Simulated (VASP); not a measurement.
# Li2Se (Fm-3m) in VASP: further runs

Runs on Li2Se. Level: r2SCAN. Tasks: single point.

Everything below comes from runs of VASP 6.6.1. Logs are shortened: lines on timing, memory, paths and dates and some standing lists are left out, and cuts for length are marked.

### 1 The cell of the first run

The structure is cubic, space group Fm-3m (No. 225). Conventional cell: a = 5.882 Å, b = 5.882 Å, c = 5.882 Å, α = 90.00°, β = 90.00°, γ = 90.00°. Within 3.4 Å of Se (site symmetry m-3m) lie 8 Li at 2.55 Å. Within 3.4 Å of Li (site symmetry -43m) lie 4 Se at 2.55 Å and 6 Li at 2.94 Å.

### 2 Single point, r2SCAN

Contents of POSCAR:

```
Li2Se
1.0
    0.0000000000      2.9412072914      2.9412072914
    2.9412072914      0.0000000000      2.9412072914
    2.9412072914      2.9412072914      0.0000000000
Se Li
1 2
Direct
    0.0000000000      0.0000000000      0.0000000000
    0.7500000000      0.7500000000      0.7500000000
    0.2500000000      0.2500000000      0.2500000000
```

Contents of INCAR.step1:

```
PREC = Accurate
ENCUT = 830
ISMEAR = -1
SIGMA = 0.05
LREAL = F
LASPH = T
NELM = 120
NBANDS = 13
GGA = PE
ALGO = Normal
EDIFF = 1E-5
LWAVE = T
LCHARG = F
GGA_COMPAT = F
```

Contents of INCAR.step2:

```
PREC = Accurate
ENCUT = 830
EDIFF = 1E-6
ISMEAR = -1
SIGMA = 0.05
LREAL = F
LASPH = T
NELM = 120
ALGO = Normal
ISIF = 2
LWAVE = F
LCHARG = F
METAGGA = R2SCAN
LMIXTAU = T
NBANDS = 13
ISTART = 1
GGA_COMPAT = F
```

Contents of KPOINTS:

```
Automatic mesh
0
Gamma
  8 8 8
```

Potentials or basis: VASP PAW PBE potentials, release 64 (Se, Li_sv).

On the command line:

```
$ cat potpaw_PBE.64/Se/POTCAR potpaw_PBE.64/Li_sv/POTCAR > POTCAR
$ cp INCAR.step1 INCAR
$ mpirun -np 1 vasp_std > vasp.out
$ cp INCAR.step2 INCAR
$ mpirun -np 1 vasp_std > vasp.out
```

OUTCAR:

```text
PREC = Accurate
   ENCUT = 830
   EDIFF = 1E-6
   ISMEAR = -1
   LREAL = F
   LASPH = T
   NELM = 120
   ISIF = 2
   METAGGA = R2SCAN
   ISTART = 1

 ion  position               nearest neighbor table
   1  0.000  0.000  0.000-   2 2.55   3 2.55   2 2.55   2 2.55   2 2.55   3 2.55   3 2.55   3 2.55

   2  0.750  0.750  0.750-   1 2.55   1 2.55   1 2.55   1 2.55
   3  0.250  0.250  0.250-   1 2.55   1 2.55   1 2.55   1 2.55

  LATTYP: Found a face centered cubic cell.
 ALAT       =     5.8824145828

  Lattice vectors:

 A1 = (   0.0000000000,   2.9412072914,   2.9412072914)
 A2 = (   2.9412072914,   0.0000000000,   2.9412072914)
 A3 = (   2.9412072914,   2.9412072914,   0.0000000000)

Analysis of symmetry for initial positions (statically):
=====================================================================
 Subroutine PRICEL returns:
 Original cell was already a primitive cell.

 Routine SETGRP: Setting up the symmetry group for a
 face centered cubic supercell.

 Subroutine GETGRP returns: Found 48 space group operations
 (whereof 48 operations were pure point group operations)
 out of a pool of 48 trial point group operations.

The static configuration has the point symmetry O_h .

Analysis of symmetry for dynamics (positions and initial velocities):
=====================================================================
 Subroutine PRICEL returns:
 Original cell was already a primitive cell.

 Routine SETGRP: Setting up the symmetry group for a
 face centered cubic supercell.

 Subroutine GETGRP returns: Found 48 space group operations
 (whereof 48 operations were pure point group operations)
 out of a pool of 48 trial point group operations.

The dynamic configuration has the point symmetry O_h .

 Subroutine INISYM returns: Found 48 space group operations
 (whereof 48 operations are pure point group operations),
 and found     1 'primitive' translations

----------------------------------------------------------------------------------------

                                     Primitive cell

  volume of cell :      50.8870

  direct lattice vectors                    reciprocal lattice vectors
     0.000000000  2.941207291  2.941207291    -0.169998219  0.169998219  0.169998219
     2.941207291  0.000000000  2.941207291     0.169998219 -0.169998219  0.169998219
     2.941207291  2.941207291  0.000000000     0.169998219  0.169998219 -0.169998219
[... 94 lines left out ...]
   POTIM  = 0.5000    time-step for ionic-motion
   TEBEG  =    0.0;   TEEND  =   0.0 temperature during run
   PSTRESS=    0.0 pullay stress
   NELECT =      12.0000    total number of electrons
   NUPDOWN=      -1.0000    fix difference up-down
   EMIN   =  10.00;   EMAX   =-10.00  energy-range for DOS
   EFERMI =   0.00;   METHOD = LEGACY
   ISMEAR =    -1;   SIGMA  =   0.05  broadening in eV -4-tet -1-fermi 0-gaus
   EFERMI_NEDOS =   21; number of points for ismear=-14 and -15
   IALGO  =     38    algorithm
   IMIX   =      4    mixing-type and parameters
     AMIX     =   0.40;   BMIX     =  1.00
     AMIX_MAG =   1.60;   BMIX_MAG =  1.00
  volume/ion in A,a.u.               =      16.96       114.47
  Fermi-wavevector in a.u.,A,eV,Ry     =   1.011423  1.911313 13.918448  1.022977
  Thomas-Fermi vector in A             =   2.144472
   LORBIT       =      0    0 simple, 1 ext, 2 COOP (PROOUT), +10 PAW based schemes
   METAGGA = R2SCAN    functional components
   LHFCALC =     F    Hartree Fock is set to
   AEXX    =    0.0000 exact exchange contribution
   IVDW    =     0    specifies the selected vdW correction
   LEPSILON=     F    determine dielectric tensor
   LRPA    =     F    only Hartree local field effects (RPA)
 non-spin polarized calculation
  energy-cutoff  :      830.00
  volume of cell :       50.89
 maximum number of plane-waves:      2788
   NGX = 19   NGY = 19   NGZ = 19

 number of electron      11.9999998 magnetization

 Free energy of the ion-electron system (eV)
  ---------------------------------------------------
  ext. energy  EPLUGINS =         0.00000000
  ---------------------------------------------------
  free energy    TOTEN  =       -23.42418093 eV

  energy without entropy =      -23.42418093  energy(sigma->0) =      -23.42418093

 E-fermi :   2.1729     XC(G=0):  -8.8651

 val. band max:        1.0640322076   @ k =   0.0000   0.0000   0.0000
 cond. band min:       4.4776454338   @ k =   0.5000   0.5000   0.0000
 fundamental gap:      3.4136132262
 Fermi energy:         2.1728978325

 k-point     1 :       0.0000    0.0000    0.0000
  band No.  band energies     occupation
      1     -45.0057      2.00000
      2     -44.9761      2.00000
      3     -10.8796      2.00000
      4       1.0640      2.00000
      5       1.0640      2.00000
      6       1.0640      2.00000
      7       5.4909      0.00000
      8       7.4000      0.00000
      9       7.4000      0.00000
     10       7.4000      0.00000
     11      12.4313      0.00000
     12      12.4313      0.00000
     13      13.2206      0.00000
[... 354 lines left out ...]
  band No.  band energies     occupation
      1     -44.9902      2.00000
      2     -44.9902      2.00000
      3     -10.3865      2.00000
      4      -1.7299      2.00000
      5      -0.3227      2.00000
      6       0.0570      2.00000
      7       7.0778      0.00000
      8       7.8002      0.00000
      9       9.6844      0.00000
     10      10.4729      0.00000
     11      11.6164      0.00000
     12      13.1015      0.00000
     13      14.9736      0.00000

 [... further k-points ...]

------------------------ aborting loop because EDIFF is reached ----------------------------------------

  FORCE on cell =-STRESS in cart. coord.  units (eV):
  Direction    XX          YY          ZZ          XY          YZ          ZX
  --------------------------------------------------------------------------------------
  -------------------------------------------------------------------------------------
  Total        0.6064663      0.6064663      0.6064663      0.0000000      0.0000000     -0.0000000
  in kB       19.0945901     19.0945901     19.0945901      0.0000000      0.0000000     -0.0000000
  external PRESSURE =      19.0945901 kB  Pullay stress =       0.0000000 kB

 VOLUME and BASIS-vectors are now :
 -----------------------------------------------------------------------------
  energy-cutoff  :      830.00
  volume of cell :       50.89
      direct lattice vectors                 reciprocal lattice vectors
     0.000000000  2.941207291  2.941207291    -0.169998219  0.169998219  0.169998219
     2.941207291  0.000000000  2.941207291     0.169998219 -0.169998219  0.169998219
     2.941207291  2.941207291  0.000000000     0.169998219  0.169998219 -0.169998219

 POSITION                                       TOTAL-FORCE (eV/Angst)
 -----------------------------------------------------------------------------------
      0.00000      0.00000      0.00000         0.000000      0.000000     -0.000000
      4.41181      4.41181      4.41181        -0.000000     -0.000000     -0.000000
      1.47060      1.47060      1.47060         0.000000      0.000000      0.000000
 -----------------------------------------------------------------------------------
    total drift:                                0.000000     -0.000000      0.000000

  FREE ENERGIE OF THE ION-ELECTRON SYSTEM (eV)
  ---------------------------------------------------
  free  energy   TOTEN  =       -23.4241809346 eV

  energy  without entropy=      -23.4241809346  energy(sigma->0) =      -23.42418093
```

OUTCAR.step1:

```text
PREC = Accurate
   ENCUT = 830
   ISMEAR = -1
   LREAL = F
   LASPH = T
[... 608 lines left out ...]
      0.00000      0.00000      0.00000        -0.000000      0.000000     -0.000000
      4.41181      4.41181      4.41181         0.000000      0.000000     -0.000000
      1.47060      1.47060      1.47060        -0.000000     -0.000000      0.000000
 -----------------------------------------------------------------------------------
    total drift:                                0.000000     -0.000000      0.000000

  FREE ENERGIE OF THE ION-ELECTRON SYSTEM (eV)
  ---------------------------------------------------
  free  energy   TOTEN  =       -11.1075349874 eV

  energy  without entropy=      -11.1075349873  energy(sigma->0) =      -11.10753499
```

It took 3 min on 1 thread of Intel Xeon Platinum 8259CL at 2.50GHz (Skylake/Cascade Lake), shared host; peak memory 0.27 GiB.

What came out:

| Property | Result |
| --- | --- |
| Free energy | -23.4242 eV |
| Pressure | 1.9 GPa |
| Band gap on the k mesh | 3.41 eV, indirect (least direct gap 4.43 eV) |

Caveat: the PAW data sets were made with another functional, which shifts forces and pressure a little. A k mesh can miss the band edges.

### 3 Single point, r2SCAN

This run uses another cell than the first one, of 17.68 Å³/atom, 1.043 times its volume.

Contents of POSCAR:

```
Li2Se
1.0
    0.0000000000      2.9823483861      2.9823483861
    2.9823483861      0.0000000000      2.9823483861
    2.9823483861      2.9823483861      0.0000000000
Se Li
1 2
Direct
    0.0000000000      0.0000000000      0.0000000000
    0.7500000000      0.7500000000      0.7500000000
    0.2500000000      0.2500000000      0.2500000000
```

Contents of INCAR.step1:

```
ALGO     = Normal         # electronic algorithm
EDIFF    = 1E-5           # SCF threshold, eV
ENCUT    = 830            # plane-wave cutoff, eV
GGA      = PE             # functional
GGA_COMPAT= F            
ISMEAR   = -1             # smearing method
LASPH    = T              # aspherical terms in the spheres
LCHARG   = F              # write CHGCAR
LREAL    = F              # projectors in reciprocal space
LWAVE    = T              # write WAVECAR
NBANDS   = 13             # bands
NELM     = 120            # most SCF steps
PREC     = Accurate       # precision mode
SIGMA    = 0.05           # smearing width, eV
```

Contents of INCAR.step2:

```
ALGO     = Normal         # electronic algorithm
EDIFF    = 1E-6           # SCF threshold, eV
ENCUT    = 830            # plane-wave cutoff, eV
GGA_COMPAT= F            
ISIF     = 2              # what is computed and relaxed
ISMEAR   = -1             # smearing method
ISTART   = 1            
LASPH    = T              # aspherical terms in the spheres
LCHARG   = F              # write CHGCAR
LMIXTAU  = T            
LREAL    = F              # projectors in reciprocal space
LWAVE    = F              # write WAVECAR
METAGGA  = R2SCAN         # meta-GGA
NBANDS   = 13             # bands
NELM     = 120            # most SCF steps
PREC     = Accurate       # precision mode
SIGMA    = 0.05           # smearing width, eV
```

Contents of KPOINTS:

```
k-points
0
Gamma
  8 8 8
```

Potentials or basis: VASP PAW PBE potentials, release 64 (Se, Li_sv).

On the command line:

```
$ cat potpaw_PBE.64/Se/POTCAR potpaw_PBE.64/Li_sv/POTCAR > POTCAR
$ cp INCAR.step1 INCAR
$ mpirun -np 1 vasp_std > vasp.out
$ cp INCAR.step2 INCAR
$ mpirun -np 1 vasp_std > vasp.out
```

OUTCAR:

```text
EDIFF = 1E-6
   ENCUT = 830
   ISIF = 2
   ISMEAR = -1
   ISTART = 1
   LASPH = T
   LREAL = F
   METAGGA = R2SCAN
   NELM = 120
   PREC = Accurate

 ion  position               nearest neighbor table
   1  0.000  0.000  0.000-   2 2.58   2 2.58   2 2.58   2 2.58   3 2.58   3 2.58   3 2.58   3 2.58

   2  0.750  0.750  0.750-   1 2.58   1 2.58   1 2.58   1 2.58
   3  0.250  0.250  0.250-   1 2.58   1 2.58   1 2.58   1 2.58

  LATTYP: Found a face centered cubic cell.
 ALAT       =     5.9646967722
[... 567 lines left out ...]
      9       9.2852      0.00000
     10      10.0422      0.00000
     11      11.1764      0.00000
     12      12.6091      0.00000
     13      14.4576      0.00000

 [... further k-points ...]
[... 5 lines left out ...]
  --------------------------------------------------------------------------------------
  -------------------------------------------------------------------------------------
  Total        0.0874115      0.0874115      0.0874115      0.0000000      0.0000000      0.0000000
  in kB        2.6398172      2.6398172      2.6398172      0.0000000      0.0000000      0.0000000
  external PRESSURE =       2.6398172 kB  Pullay stress =       0.0000000 kB

 VOLUME and BASIS-vectors are now :
 -----------------------------------------------------------------------------
  energy-cutoff  :      830.00
  volume of cell :       53.05
      direct lattice vectors                 reciprocal lattice vectors
     0.000000000  2.982348386  2.982348386    -0.167653116  0.167653116  0.167653116
     2.982348386  0.000000000  2.982348386     0.167653116 -0.167653116  0.167653116
     2.982348386  2.982348386  0.000000000     0.167653116  0.167653116 -0.167653116

 POSITION                                       TOTAL-FORCE (eV/Angst)
 -----------------------------------------------------------------------------------
      0.00000      0.00000      0.00000         0.000000      0.000000      0.000000
      4.47352      4.47352      4.47352        -0.000000     -0.000000     -0.000000
      1.49117      1.49117      1.49117         0.000000      0.000000      0.000000
 -----------------------------------------------------------------------------------
    total drift:                                0.000000     -0.000000      0.000000

  FREE ENERGIE OF THE ION-ELECTRON SYSTEM (eV)
  ---------------------------------------------------
  free  energy   TOTEN  =       -23.4390715813 eV

  energy  without entropy=      -23.4390715812  energy(sigma->0) =      -23.43907158
```

OUTCAR.step1:

```text
EDIFF = 1E-5
   ENCUT = 830
   GGA = PE
   ISMEAR = -1
   LASPH = T
[... 608 lines left out ...]
      0.00000      0.00000      0.00000         0.000000     -0.000000     -0.000000
      4.47352      4.47352      4.47352         0.000000     -0.000000     -0.000000
      1.49117      1.49117      1.49117        -0.000000      0.000000      0.000000
 -----------------------------------------------------------------------------------
    total drift:                                0.000000     -0.000000      0.000000

  FREE ENERGIE OF THE ION-ELECTRON SYSTEM (eV)
  ---------------------------------------------------
  free  energy   TOTEN  =       -11.1283012303 eV

  energy  without entropy=      -11.1283012303  energy(sigma->0) =      -11.12830123
```

OSZICAR.step1:

```text
N       E                     dE             d eps       ncg     rms          rms(c)
DAV:   1     0.583599800811E+02    0.58360E+02   -0.68917E+03   754   0.125E+03
DAV:   2    -0.293412964626E+01   -0.61294E+02   -0.56951E+02   864   0.234E+02
DAV:   3    -0.111542041867E+02   -0.82201E+01   -0.81677E+01  1433   0.525E+01
DAV:   4    -0.113040023058E+02   -0.14980E+00   -0.14973E+00  1002   0.105E+01
DAV:   5    -0.113077914945E+02   -0.37892E-02   -0.37891E-02  1132   0.123E+00    0.277E+00
DAV:   6    -0.111347513196E+02    0.17304E+00   -0.23265E-01   948   0.188E+00    0.171E+00
DAV:   7    -0.111203182828E+02    0.14433E-01   -0.11354E-01  1010   0.146E+00    0.739E-01
DAV:   8    -0.111281091704E+02   -0.77909E-02   -0.17423E-02   991   0.737E-01    0.251E-01
DAV:   9    -0.111280198768E+02    0.89294E-04   -0.43283E-04  1049   0.129E-01    0.170E-01
DAV:  10    -0.111282988169E+02   -0.27894E-03   -0.63470E-04   864   0.123E-01    0.659E-02
DAV:  11    -0.111283012303E+02   -0.24133E-05   -0.35139E-05  1105   0.370E-02
   1 F= -.11128301E+02 E0= -.11128301E+02  d E =-.451478E-11
```

It took 2.6 min on 1 thread of Intel Xeon Platinum 8259CL at 2.50GHz (Skylake/Cascade Lake), shared host; peak memory 0.27 GiB.

What came out:

* Free energy: -23.4391 eV
* Pressure: 0.3 GPa
* Band gap on the k mesh: 3.45 eV, indirect (least direct gap 4.23 eV)

Caveat: the PAW data sets were made with another functional, which shifts forces and pressure a little.
